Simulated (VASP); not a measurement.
A run of VASP 6.6.1 is set up as follows.

The input INCAR:

```
ALGO = Normal
EDIFF = 1E-6
ENCUT = 520
ISIF = 2
ISMEAR = 0
ISPIN = 2
LASPH = T
LCHARG = F
LMAXMIX = 4
LORBIT = 11
LREAL = F
LWAVE = F
MAGMOM = 0.875
NBANDS = 18
NELM = 150
NUPDOWN = 0.875
PREC = Accurate
SIGMA = 0.15
```

File KPOINTS:

```
k-points
0
Gamma
  22 22 22
```

The input POSCAR:

```
Rh
1.0
    0.0000000000      1.9138416690      1.9138416690
    1.9138416690      0.0000000000      1.9138416690
    1.9138416690      1.9138416690      0.0000000000
Rh
1
Direct
    0.0000000000      0.0000000000      0.0000000000
```

Potentials or basis: VASP PAW LDA potentials, release 64 (Rh_pv).

The run is started by

```console
$ cat potpaw_LDA.64/Rh_pv/POTCAR > POTCAR
$ mpirun -np 1 vasp_std > vasp.out
```

Q: Predict the pressure.

A: -9.7 GPa.

Caveat: the cell stands under tension; the total moment is fixed, so each spin has its own Fermi level and the state may be an excited one.

Timing: the LDA single point behind this needed 44 s (wall time) on one MPI rank of Intel Xeon 6975P-C (Granite Rapids). The host was shared with other jobs, which can slow a run.
